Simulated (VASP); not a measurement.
# Si in VASP: further runs

Si is run at these levels: LDA; tasks: single point.

All numbers are computed with VASP 6.6.1; they aren't measurements. Logs are shortened: lines on timing, memory, paths and dates and some standing lists are left out, and cuts for length are marked.

### 1 The cell of the first run

The cell holds a slab with vacuum, 2 atoms: a = 3.769 Å, b = 3.769 Å, c = 28.000 Å, α = 90.00°, β = 90.00°, γ = 120.00°.

### 2 Single point, LDA

Input file INCAR:

```
PREC     = Accurate       # precision mode
ENCUT    = 520            # plane-wave cutoff, eV
EDIFF    = 1E-6           # SCF threshold, eV
ISMEAR   = 0              # smearing method
SIGMA    = 0.1            # smearing width, eV
LREAL    = False          # projectors in reciprocal space
LASPH    = True           # aspherical terms in the spheres
NELM     = 60             # most SCF steps
ALGO     = Normal         # electronic algorithm
ISIF     = 2              # what is computed and relaxed
LWAVE    = False          # write WAVECAR
LCHARG   = True           # write CHGCAR
LDIPOL   = True         
IDIPOL   = 3            
DIPOL    = 0.5 0.5 0.500
GGA      = CA             # functional
LELF     = True           # ELF
LVHAR    = True         
LVACPOTAV= True         
NBANDS   = 11             # bands
```

Input file KPOINTS:

```
regular mesh
0
Gamma
  15 15 1
```

Input file POSCAR:

```
Si
1.0
    3.7690000000      0.0000000000      0.0000000000
   -1.8845000000      3.2640497469      0.0000000000
    0.0000000000      0.0000000000     28.0000000000
Si
2
Direct
    0.3333333333      0.6666666667      0.5076607143
    0.6666666667      0.3333333333      0.4923392857
```

Potentials or basis: VASP PAW LDA potentials, release 64 (Si).

Launch:

```
$ cat potpaw_LDA.64/Si/POTCAR > POTCAR
$ mpirun -np 1 vasp_std > vasp.out
```

OUTCAR:

```text
PREC = Accurate
   ENCUT = 520
   EDIFF = 1E-6
   ISMEAR = 0
   LREAL = False
   LASPH = True
   NELM = 60
   ISIF = 2
   GGA = CA

 ion  position               nearest neighbor table
   1  0.333  0.667  0.508-   2 2.22   2 2.22   2 2.22
   2  0.667  0.333  0.492-   1 2.22   1 2.22   1 2.22

  LATTYP: Found a hexagonal cell.
 ALAT       =     3.7690000000
 C/A-ratio  =     7.4290262669

  Lattice vectors:

 A1 = (   3.7690000000,   0.0000000000,   0.0000000000)
 A2 = (  -1.8845000000,   3.2640497469,   0.0000000000)
 A3 = (   0.0000000000,   0.0000000000,  28.0000000000)

Analysis of symmetry for initial positions (statically):
=====================================================================
 Subroutine PRICEL returns:
 Original cell was already a primitive cell.

 Routine SETGRP: Setting up the symmetry group for a
 hexagonal supercell.

 Subroutine GETGRP returns: Found 12 space group operations
 (whereof 12 operations were pure point group operations)
 out of a pool of 24 trial point group operations.

The static configuration has the point symmetry D_3d.

Analysis of symmetry for dynamics (positions and initial velocities):
=====================================================================
 Subroutine PRICEL returns:
 Original cell was already a primitive cell.

 Routine SETGRP: Setting up the symmetry group for a
 hexagonal supercell.

 Subroutine GETGRP returns: Found 12 space group operations
 (whereof 12 operations were pure point group operations)
 out of a pool of 24 trial point group operations.

The dynamic configuration has the point symmetry D_3d.

 Subroutine INISYM returns: Found 12 space group operations
 (whereof 12 operations are pure point group operations),
 and found     1 'primitive' translations

----------------------------------------------------------------------------------------

                                     Primitive cell

  volume of cell :     344.4617

  direct lattice vectors                    reciprocal lattice vectors
     3.769000000  0.000000000  0.000000000     0.265322367  0.153183940  0.000000000
    -1.884500000  3.264049747  0.000000000     0.000000000  0.306367880  0.000000000
     0.000000000  0.000000000 28.000000000     0.000000000  0.000000000  0.035714286

  length of vectors
     3.769000000  3.769000000 28.000000000     0.306367880  0.306367880  0.035714286

  position of ions in fractional coordinates (direct lattice)
     0.333333333  0.666666667  0.507660714
     0.666666667  0.333333333  0.492339286

  ion indices of the primitive-cell ions
   primitive index   ion index
                 1           1
                 2           2

----------------------------------------------------------------------------------------

 KPOINTS: regular mesh

Automatic generation of k-mesh.
 Grid dimensions read from file:
 generate k-points for:   15   15    1

 Generating k-lattice:

  Cartesian coordinates                     Fractional coordinates (reciprocal lattice)
     0.017688158  0.010212263  0.000000000     0.066666667  0.000000000  0.000000000
     0.000000000  0.020424525  0.000000000     0.000000000  0.066666667  0.000000000
     0.000000000  0.000000000  0.035714286     0.000000000  0.000000000  1.000000000

  Length of vectors
     0.020424525  0.020424525  0.035714286

  Shift w.r.t. Gamma in fractional coordinates (k-lattice)
     0.000000000  0.000000000  0.000000000

 Subroutine IBZKPT returns following result:
 ===========================================

 Found     27 irreducible k-points:

 Following reciprocal coordinates:
            Coordinates               Weight
  0.000000  0.000000  0.000000      1.000000
  0.066667  0.000000  0.000000      6.000000
  0.133333  0.000000  0.000000      6.000000
  0.200000  0.000000  0.000000      6.000000
  0.266667  0.000000  0.000000      6.000000
  0.333333  0.000000  0.000000      6.000000
[... 16 lines left out ...]
  0.333333  0.200000  0.000000     12.000000
  0.400000  0.200000  0.000000      6.000000
 [... further k-points ...]
   k-points           NKPTS =     27   k-points in BZ     NKDIM =     27   number of bands    NBANDS=     11
   number of dos      NEDOS =    301   number of ions     NIONS =      2
   total plane-waves  NPLWV = 164640
   dimension x,y,z NGX =    28 NGY =   28 NGZ =  210
   dimension x,y,z NGXF=    56 NGYF=   56 NGZF=  420
   ions per type =               2
   NGX,Y,Z   is equivalent  to a cutoff of  12.35, 12.35, 12.47 a.u.
   NGXF,Y,Z  is equivalent  to a cutoff of  24.70, 24.70, 24.94 a.u.
 SYSTEM =  unknown system
   PREC   = accura    normal or accurate (medium, high low for compatibility)
   ISTART =      0    job   : 0-new  1-cont  2-samecut
   ICHARG =      2    charge: 1-file 2-atom 10-const
   ISPIN  =      1    spin polarized calculation?
   LNONCOLLINEAR =      F non collinear calculations
   LSORBIT =      F    spin-orbit coupling
   LASPH  =      T    aspherical Exc in radial PAW
   ENCUT  =  520.0 eV  38.22 Ry    6.18 a.u.   7.01  7.01 52.06*2*pi/ulx,y,z
   NELM   =     60;   NELMIN=  2; NELMDL= -5     # of ELM steps
   EDIFF  = 0.1E-05   stopping-criterion for ELM
   LREAL  =      F    real-space projection
   EDIFFG = 0.1E-04   stopping-criterion for IOM
   NSW    =      0    number of steps for IOM
   IBRION =     -1    ionic relax: 0-MD 1-quasi-New 2-CG
   NFREE  =      0    steps in history (QN), initial steepest desc. (CG)
   ISIF   =      2    stress and relaxation
   ISYM   =      2    0-nonsym 1-usesym 2-fastsym
   POTIM  = 0.5000    time-step for ionic-motion
   TEBEG  =    0.0;   TEEND  =   0.0 temperature during run
   PSTRESS=    0.0 pullay stress
   NELECT =       8.0000    total number of electrons
   NUPDOWN=      -1.0000    fix difference up-down
   EMIN   =  10.00;   EMAX   =-10.00  energy-range for DOS
   EFERMI =   0.00;   METHOD = LEGACY
   ISMEAR =     0;   SIGMA  =   0.10  broadening in eV -4-tet -1-fermi 0-gaus
   EFERMI_NEDOS =   21; number of points for ismear=-14 and -15
   IALGO  =     38    algorithm
   IMIX   =      4    mixing-type and parameters
     AMIX     =   0.40;   BMIX     =  1.00
     AMIX_MAG =   1.60;   BMIX_MAG =  1.00
  volume/ion in A,a.u.               =     172.23      1162.27
  Fermi-wavevector in a.u.,A,eV,Ry     =   0.467080  0.882653  2.968296  0.218164
  Thomas-Fermi vector in A             =   1.457302
   LORBIT       =      0    0 simple, 1 ext, 2 COOP (PROOUT), +10 PAW based schemes
   GGA     = CA    functional components
   LHFCALC =     F    Hartree Fock is set to
   AEXX    =    0.0000 exact exchange contribution
   IVDW    =     0    specifies the selected vdW correction
   LEPSILON=     F    determine dielectric tensor
   LRPA    =     F    only Hartree local field effects (RPA)
 non-spin polarized calculation
 Gauss-broadening in eV      SIGMA  =   0.10
  energy-cutoff  :      520.00
  volume of cell :      344.46
 maximum number of plane-waves:      9325
 NGX is ok and might be reduce to    28
   NGX = 13   NGY = 13   NGZ =105

 number of electron       8.0000000 magnetization

 dipolmoment           0.000000      0.000000     -0.000000 electrons x Angstroem

 Free energy of the ion-electron system (eV)
  ---------------------------------------------------
  ext. energy  EPLUGINS =         0.00000000
  ---------------------------------------------------
  free energy    TOTEN  =       -10.38951739 eV

  energy without entropy =      -10.38851439  energy(sigma->0) =      -10.38901589

 E-fermi :  -3.4951     XC(G=0):  -1.6189

 val. band max:       -3.4951431375   @ k =   0.3333   0.3333   0.0000
 cond. band min:      -3.4951431346   @ k =   0.3333   0.3333   0.0000
 fundamental gap:      0.0000000030
 Fermi energy:        -3.4951431366

 k-point     1 :       0.0000    0.0000    0.0000
  band No.  band energies     occupation
      1     -14.9004      2.00000
      2      -6.8650      2.00000
      3      -4.6916      2.00000
      4      -4.6916      2.00000
      5      -1.0072      0.00000
      6      -1.0018      0.00000
      7      -0.4479      0.00000
      8      -0.4479      0.00000
      9       0.9596      0.00000
     10       1.2262      0.00000
     11       1.6443      0.00000

 k-point     2 :       0.0667    0.0000    0.0000
  band No.  band energies     occupation
      1     -14.8454      2.00000
      2      -6.8178      2.00000
      3      -5.1039      2.00000
      4      -4.7955      2.00000
      5      -0.9584      0.00000
      6      -0.8000      0.00000
      7      -0.3551      0.00000
      8      -0.2388      0.00000
      9       1.0208      0.00000
     10       1.2871      0.00000
     11       1.7064      0.00000

 k-point     3 :       0.1333    0.0000    0.0000
  band No.  band energies     occupation
      1     -14.6809      2.00000
      2      -6.7063      2.00000
      3      -5.9763      2.00000
      4      -5.0524      2.00000
      5      -1.0456      0.00000
      6      -0.8345      0.00000
      7       0.3322      0.00000
      8       0.5199      0.00000
      9       1.2049      0.00000
     10       1.4604      0.00000
     11       1.7841      0.00000

 k-point     4 :       0.2000    0.0000    0.0000
  band No.  band energies     occupation
      1     -14.4093      2.00000
      2      -7.1846      2.00000
      3      -6.3000      2.00000
      4      -5.3647      2.00000
      5      -1.4422      0.00000
      6      -0.7086      0.00000
      7       1.1593      0.00000
      8       1.1909      0.00000
      9       1.5184      0.00000
     10       1.7447      0.00000
     11       1.8289      0.00000
[... 239 lines left out ...]
 k-point    22 :       0.2667    0.2000    0.0000
  band No.  band energies     occupation
      1     -12.9650      2.00000
      2      -9.8344      2.00000
      3      -7.3402      2.00000
      4      -4.9467      2.00000
      5      -2.0383      0.00000
      6       0.2160      0.00000
      7       1.2774      0.00000
      8       1.6088      0.00000
      9       1.8516      0.00000
     10       3.3191      0.00000
     11       3.5563      0.00000

 k-point    23 :       0.3333    0.2000    0.0000
  band No.  band energies     occupation
      1     -12.4355      2.00000
      2     -10.5335      2.00000
      3      -7.5897      2.00000
      4      -4.4436      2.00000
      5      -2.6471      0.00000
      6       0.1047      0.00000
      7       1.0220      0.00000
      8       2.2408      0.00000
      9       2.9027      0.00000
     10       4.0304      0.00000
     11       4.2839      0.00000

 k-point    24 :       0.4000    0.2000    0.0000
  band No.  band energies     occupation
      1     -12.1183      2.00000
      2     -10.9112      2.00000
      3      -7.6711      2.00000
      4      -4.1476      2.00000
      5      -2.9837      0.00000
      6       0.0634      0.00000
      7       0.9257      0.00000
      8       2.7384      0.00000
      9       3.1209      0.00000
     10       4.6732      0.00000
     11       4.8412      0.00000

 [... further k-points ...]
[... 5 lines left out ...]
  --------------------------------------------------------------------------------------
  -------------------------------------------------------------------------------------
  Total        1.4379961      1.4379961      0.0590022      0.0000000      0.0000000     -0.0000000
  in kB        6.6884787      6.6884787      0.2744341      0.0000000      0.0000000     -0.0000000
  external PRESSURE =       4.5504638 kB  Pullay stress =       0.0000000 kB

 VOLUME and BASIS-vectors are now :
 -----------------------------------------------------------------------------
  energy-cutoff  :      520.00
  volume of cell :      344.46
      direct lattice vectors                 reciprocal lattice vectors
     3.769000000  0.000000000  0.000000000     0.265322367  0.153183940  0.000000000
    -1.884500000  3.264049747  0.000000000     0.000000000  0.306367880  0.000000000
     0.000000000  0.000000000 28.000000000     0.000000000  0.000000000  0.035714286

 POSITION                                       TOTAL-FORCE (eV/Angst)
 -----------------------------------------------------------------------------------
     -0.00000      2.17603     14.21450        -0.000000      0.000000      0.146043
      1.88450      1.08802     13.78550         0.000000     -0.000000     -0.146043
 -----------------------------------------------------------------------------------
    total drift:                               -0.000000      0.000000      0.000000

  FREE ENERGIE OF THE ION-ELECTRON SYSTEM (eV)
  ---------------------------------------------------
  free  energy   TOTEN  =       -10.3895173902 eV

  energy  without entropy=      -10.3885143864  energy(sigma->0) =      -10.38901589

 vacuum level on the upper side and lower side of the slab         1.244         1.244
```

Run time: 4.2 min. Hardware: 1 thread of Intel Xeon Platinum 8259CL at 2.50GHz (Skylake/Cascade Lake), shared host; peak memory 0.34 GiB.

What came out:

* Free energy: -10.3895 eV
* Largest force: 0.146 eV/Å
* Band gap on the k mesh: zero (filled and empty bands touch)

Forces on the atoms (eV/Å):
```
Si   0.000  0.000  0.146
Si   0.000  0.000 -0.146
```

### 3 Single point, LDA

Input file INCAR:

```
PREC = Accurate
ENCUT = 520
EDIFF = 1E-6
ISMEAR = 0
SIGMA = 0.1
LREAL = F
LASPH = T
NELM = 60
ALGO = Normal
ISIF = 2
LWAVE = F
LCHARG = F
LDIPOL = T
IDIPOL = 3
DIPOL = 0.5 0.5 0.500
NBANDS = 11
```

KPOINTS is that of step 2.

Input file POSCAR:

```
Si
1.0
    3.7690000000      0.0000000000      0.0000000000
   -1.8845000000      3.2640497469      0.0000000000
    0.0000000000      0.0000000000     28.0000000000
Si
2
Direct
    0.3333333333      0.6666666667      0.5127500000
    0.6666666667      0.3333333333      0.4872500000
```

Potentials or basis: VASP PAW LDA potentials, release 64 (Si).

Launch:

```
$ cat potpaw_LDA.64/Si/POTCAR > POTCAR
$ mpirun -np 1 vasp_std > vasp.out
```

Wall time 3.7 min (1 thread of Intel Xeon Platinum 8259CL at 2.50GHz (Skylake/Cascade Lake), shared host); peak memory 0.34 GiB.

Results (log left out):

```
Free energy            : -10.3240 eV
Largest force          : 0.764 eV/Å
Band gap on the k mesh : zero (filled and empty bands touch)
```

Forces on the atoms (eV/Å):
```
Si   0.000  0.000 -0.764
Si   0.000  0.000  0.764
```

Levels at points of the mesh, in eV from the Fermi level:
```tsv
k point	band 2	band 3	band 4	band 5	band 6	band 7
(0.00, 0.00, 0.00)	-3.40	-0.36	-0.36	1.92	2.96	3.65
```

[end of part 1 of 2]
